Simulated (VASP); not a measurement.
# Au (Fm-3m) in VASP: relaxation of volume and atoms at fixed shape with LDA

Aim: the relaxation of volume and atoms at fixed shape of Au with LDA.

All numbers are computed with VASP 6.6.1; they aren't measurements. Logs are shortened: lines on timing, memory, paths and dates and some standing lists are left out, and cuts for length are marked.

## Step 1: The cell of the first run

Symmetry: Fm-3m, No. 225, cubic system. The conventional cell has a = 4.070 Å, b = 4.070 Å, c = 4.070 Å, α = 90.00°, β = 90.00°, γ = 90.00°. Au (site symmetry m-3m) has 12 Au at 2.88 Å within 3.8 Å.

## Step 2: Relaxation of volume and atoms at fixed shape, LDA

INCAR

```
SYSTEM = Au
PREC     = Accurate       ! precision mode
ENCUT    = 500            ! plane-wave cutoff, eV
EDIFF    = 1E-7           ! SCF threshold, eV
ISMEAR   = 1              ! smearing method
SIGMA    = 0.05           ! smearing width, eV
LREAL    = .FALSE.        ! projectors in reciprocal space
LASPH    = .TRUE.         ! aspherical terms in the spheres
NELM     = 120            ! most SCF steps
ALGO     = Normal         ! electronic algorithm
ISIF     = 8              ! what is computed and relaxed
LWAVE    = .FALSE.        ! write WAVECAR
LCHARG   = .FALSE.        ! write CHGCAR
IBRION   = 2              ! ionic algorithm
NSW      = 60             ! ionic steps
EDIFFG   = -0.02          ! ionic threshold
GGA_COMPAT= .FALSE.      
NELMIN   = 4
```

KPOINTS

```
Automatic mesh
0
G
  11 11 11
  0 0 0
```

POSCAR

```
Au
1.0
    0.0000000000      2.0350000000      2.0350000000
    2.0350000000      0.0000000000      2.0350000000
    2.0350000000      2.0350000000      0.0000000000
Au
1
Direct
    0.0000000000      0.0000000000      0.0000000000
```

Potentials or basis: VASP PAW LDA potentials, release 64 (Au).

Launch:

```console
$ cat potpaw_LDA.64/Au/POTCAR > POTCAR
$ mpirun -np 1 vasp_std > vasp.out
```

OUTCAR:

```text
SYSTEM = Au
   PREC = Accurate
   ENCUT = 500
   EDIFF = 1E-7
   ISMEAR = 1
   LREAL = .FALSE.
   LASPH = .TRUE.
   NELM = 120
   ISIF = 8
   IBRION = 2
   NSW = 60
   EDIFFG = -0.02
   NELMIN = 4

 ion  position               nearest neighbor table
   1  0.000  0.000  0.000-

  LATTYP: Found a face centered cubic cell.
 ALAT       =     4.0700000000

  Lattice vectors:

 A1 = (   0.0000000000,   2.0350000000,   2.0350000000)
 A2 = (   2.0350000000,   0.0000000000,   2.0350000000)
 A3 = (   2.0350000000,   2.0350000000,   0.0000000000)

Analysis of symmetry for initial positions (statically):
=====================================================================
 Subroutine PRICEL returns:
 Original cell was already a primitive cell.

 Routine SETGRP: Setting up the symmetry group for a
 face centered cubic supercell.

 Subroutine GETGRP returns: Found 48 space group operations
 (whereof 48 operations were pure point group operations)
 out of a pool of 48 trial point group operations.

The static configuration has the point symmetry O_h .

Analysis of symmetry for dynamics (positions and initial velocities):
=====================================================================
 Subroutine PRICEL returns:
 Original cell was already a primitive cell.

 Routine SETGRP: Setting up the symmetry group for a
 face centered cubic supercell.

 Subroutine GETGRP returns: Found 48 space group operations
 (whereof 48 operations were pure point group operations)
 out of a pool of 48 trial point group operations.

The dynamic configuration has the point symmetry O_h .

 Subroutine INISYM returns: Found 48 space group operations
 (whereof 48 operations are pure point group operations),
 and found     1 'primitive' translations

----------------------------------------------------------------------------------------

                                     Primitive cell

  volume of cell :      16.8548

  direct lattice vectors                    reciprocal lattice vectors
     0.000000000  2.035000000  2.035000000    -0.245700246  0.245700246  0.245700246
     2.035000000  0.000000000  2.035000000     0.245700246 -0.245700246  0.245700246
     2.035000000  2.035000000  0.000000000     0.245700246  0.245700246 -0.245700246

  length of vectors
     2.877924599  2.877924599  2.877924599     0.425565309  0.425565309  0.425565309

  position of ions in fractional coordinates (direct lattice)
     0.000000000  0.000000000  0.000000000

  ion indices of the primitive-cell ions
   primitive index   ion index
                 1           1

----------------------------------------------------------------------------------------

 KPOINTS: Automatic mesh

Automatic generation of k-mesh.
 Grid dimensions read from file:
 generate k-points for:   11   11   11

 Generating k-lattice:

  Cartesian coordinates                     Fractional coordinates (reciprocal lattice)
    -0.022336386  0.022336386  0.022336386     0.090909091  0.000000000  0.000000000
     0.022336386 -0.022336386  0.022336386     0.000000000  0.090909091  0.000000000
     0.022336386  0.022336386 -0.022336386     0.000000000  0.000000000  0.090909091

  Length of vectors
     0.038687755  0.038687755  0.038687755

  Shift w.r.t. Gamma in fractional coordinates (k-lattice)
     0.000000000  0.000000000  0.000000000

 Subroutine IBZKPT returns following result:
 ===========================================

 Found     56 irreducible k-points:

 Following reciprocal coordinates:
            Coordinates               Weight
  0.000000  0.000000  0.000000      1.000000
  0.090909  0.000000  0.000000      8.000000
  0.181818  0.000000  0.000000      8.000000
  0.272727  0.000000  0.000000      8.000000
  0.363636  0.000000  0.000000      8.000000
  0.454545  0.000000  0.000000      8.000000
[... 16 lines left out ...]
 -0.272727  0.181818  0.000000     24.000000
 -0.181818  0.181818  0.000000     12.000000
 [... further k-points ...]
   k-points           NKPTS =     56   k-points in BZ     NKDIM =     56   number of bands    NBANDS=      9
   number of dos      NEDOS =    301   number of ions     NIONS =      1
   total plane-waves  NPLWV =  13824
   dimension x,y,z NGX =    24 NGY =   24 NGZ =   24
   dimension x,y,z NGXF=    48 NGYF=   48 NGZF=   48
   ions per type =               1
   NGX,Y,Z   is equivalent  to a cutoff of  13.86, 13.86, 13.86 a.u.
   NGXF,Y,Z  is equivalent  to a cutoff of  27.73, 27.73, 27.73 a.u.
 SYSTEM =  Au
   PREC   = accura    normal or accurate (medium, high low for compatibility)
   ISTART =      0    job   : 0-new  1-cont  2-samecut
   ICHARG =      2    charge: 1-file 2-atom 10-const
   ISPIN  =      1    spin polarized calculation?
   LNONCOLLINEAR =      F non collinear calculations
   LSORBIT =      F    spin-orbit coupling
   LASPH  =      T    aspherical Exc in radial PAW
   ENCUT  =  500.0 eV  36.75 Ry    6.06 a.u.   5.25  5.25  5.25*2*pi/ulx,y,z
   NELM   =    120;   NELMIN=  4; NELMDL= -5     # of ELM steps
   EDIFF  = 0.1E-06   stopping-criterion for ELM
   LREAL  =      F    real-space projection
   EDIFFG = -.2E-01   stopping-criterion for IOM
   NSW    =     60    number of steps for IOM
   IBRION =      2    ionic relax: 0-MD 1-quasi-New 2-CG
   NFREE  =      1    steps in history (QN), initial steepest desc. (CG)
   ISIF   =      8    stress and relaxation
   ISYM   =      2    0-nonsym 1-usesym 2-fastsym
   POTIM  = 0.5000    time-step for ionic-motion
   TEBEG  =    0.0;   TEEND  =   0.0 temperature during run
   PSTRESS=    0.0 pullay stress
   NELECT =      11.0000    total number of electrons
   NUPDOWN=      -1.0000    fix difference up-down
   EMIN   =  10.00;   EMAX   =-10.00  energy-range for DOS
   EFERMI =   0.00;   METHOD = LEGACY
   ISMEAR =     1;   SIGMA  =   0.05  broadening in eV -4-tet -1-fermi 0-gaus
   EFERMI_NEDOS =   21; number of points for ismear=-14 and -15
   IALGO  =     38    algorithm
   IMIX   =      4    mixing-type and parameters
     AMIX     =   0.40;   BMIX     =  1.00
     AMIX_MAG =   1.60;   BMIX_MAG =  1.00
  volume/ion in A,a.u.               =      16.85       113.74
  Fermi-wavevector in a.u.,A,eV,Ry     =   1.420032  2.683470 27.436005  2.016489
  Thomas-Fermi vector in A             =   2.540990
   LORBIT       =      0    0 simple, 1 ext, 2 COOP (PROOUT), +10 PAW based schemes
   GGA     = CA    functional components
   LHFCALC =     F    Hartree Fock is set to
   AEXX    =    0.0000 exact exchange contribution
   IVDW    =     0    specifies the selected vdW correction
   LEPSILON=     F    determine dielectric tensor
   LRPA    =     F    only Hartree local field effects (RPA)
 conjugate gradient relaxation of ions
 non-spin polarized calculation
 Methfessel and Paxton  Order N= 1 SIGMA  =   0.05
  energy-cutoff  :      500.00
  volume of cell :       16.85
 maximum number of plane-waves:       440
 NGX is ok and might be reduce to    24

--------------------------------------- Ionic step        1  -------------------------------------------

 number of electron      10.9999999 magnetization

 Free energy of the ion-electron system (eV)
  ---------------------------------------------------
  ext. energy  EPLUGINS =         0.00000000
  ---------------------------------------------------
  free energy    TOTEN  =        -4.45238859 eV

  energy without entropy =       -4.45252580  energy(sigma->0) =       -4.45243432

------------------------ aborting loop because EDIFF is reached ----------------------------------------

  FORCE on cell =-STRESS in cart. coord.  units (eV):
  Direction    XX          YY          ZZ          XY          YZ          ZX
  --------------------------------------------------------------------------------------
  -------------------------------------------------------------------------------------
  Total       -0.2699323     -0.2699323     -0.2699323      0.0000000      0.0000000      0.0000000
  in kB      -25.6591450    -25.6591450    -25.6591450      0.0000000      0.0000000      0.0000000
  external PRESSURE =     -25.6591450 kB  Pullay stress =       0.0000000 kB
[... 20 lines left out ...]
  energy  without entropy=       -4.4525257992  energy(sigma->0) =       -4.45243432

--------------------------------------- Ionic step        2  -------------------------------------------

 number of electron      11.0000000 magnetization

 E-fermi :  10.1749     XC(G=0): -13.2755

 val. band max:       10.0330246795   @ k =   0.4545   0.2727   0.0000
 cond. band min:      10.2129753448   @ k =  -0.4545   0.0909   0.0000
 fundamental gap:      0.1799506653
 Fermi energy:        10.1749258818

 k-point     1 :       0.0000    0.0000    0.0000
  band No.  band energies     occupation
      1      -0.2974      2.00000
      2       5.1727      2.00000
      3       5.1727      2.00000
      4       5.1727      2.00000
      5       6.8516      2.00000
      6       6.8516      2.00000
      7      24.5660      0.00000
      8      28.8087      0.00000
      9      28.8087      0.00000
[... 308 lines left out ...]
  energy  without entropy=       -4.4474538716  energy(sigma->0) =       -4.44743798

--------------------------------------- Ionic step        3  -------------------------------------------

 number of electron      10.9999999 magnetization

 Free energy of the ion-electron system (eV)
  ---------------------------------------------------
  ext. energy  EPLUGINS =         0.00000000
  ---------------------------------------------------
  free energy    TOTEN  =        -4.45419839 eV

  energy without entropy =       -4.45422065  energy(sigma->0) =       -4.45420581

 E-fermi :   9.7568     XC(G=0): -13.1252

 val. band max:        9.5679368390   @ k =   0.4545   0.2727   0.0000
 cond. band min:       9.7947947755   @ k =  -0.4545   0.0909   0.0000
 fundamental gap:      0.2268579364
 Fermi energy:         9.7567823419

 k-point     1 :       0.0000    0.0000    0.0000
  band No.  band energies     occupation
      1      -0.4700      2.00000
      2       4.8646      2.00000
      3       4.8646      2.00000
      4       4.8646      2.00000
      5       6.4697      2.00000
      6       6.4697      2.00000
      7      24.1589      0.00000
      8      28.2514      0.00000
      9      28.2514      0.00000
[... 304 lines left out ...]
  FREE ENERGIE OF THE ION-ELECTRON SYSTEM (eV)
  ---------------------------------------------------
  free  energy   TOTEN  =        -4.4541983857 eV

  energy  without entropy=       -4.4542206450  energy(sigma->0) =       -4.45420581

 reached required accuracy - stopping structural energy minimisation
```

It took 8.2 s on 1 thread of Intel Xeon 8481C, shared host; peak memory 0.14 GiB.

Results:

```yaml
Free_energy: -4.4542 eV
Relaxed_volume: 16.63 Å³/atom
Relaxed_cell: a = 2.865 Å, b = 2.865 Å, c = 2.865 Å, α = 60.00°, β = 60.00°, γ = 60.00°
Space_group_after_relaxing_to_0.1_Å: Fm-3m (No. 225)
Energy_gained_by_relaxing: 1.8 meV/atom
Ionic_steps: 3
Pressure_after_relaxing: 0.0 GPa
Band_gap_on_the_k_mesh: zero (an odd number of electrons rules out a gap without spin polarisation)
```

Step by step:
| step | energy change (eV) | largest force (eV/Å) | pressure (GPa) | volume (Å³) |
| --- | --- | --- | --- | --- |
| 1 | 0.0000 | 0.0000 | -2.57 | 16.85 |
| 2 | 0.0050 | 0.0000 | 5.33 | 16.20 |
| 3 | -0.0018 | 0.0000 | -0.05 | 16.63 |

Final structure:
```
Au
1.0
     0.00000    2.02582    2.02582
     2.02582    0.00000    2.02582
     2.02582    2.02582    0.00000
Au
1
Direct
  0.00000 0.00000 0.00000
```

Caveat: spin-orbit coupling is left out, which moves the levels of the heavy elements. LDA usually gives volumes a few per cent too small.

The gap in the log of VASP goes by the Fermi energy; the results here count the filled bands.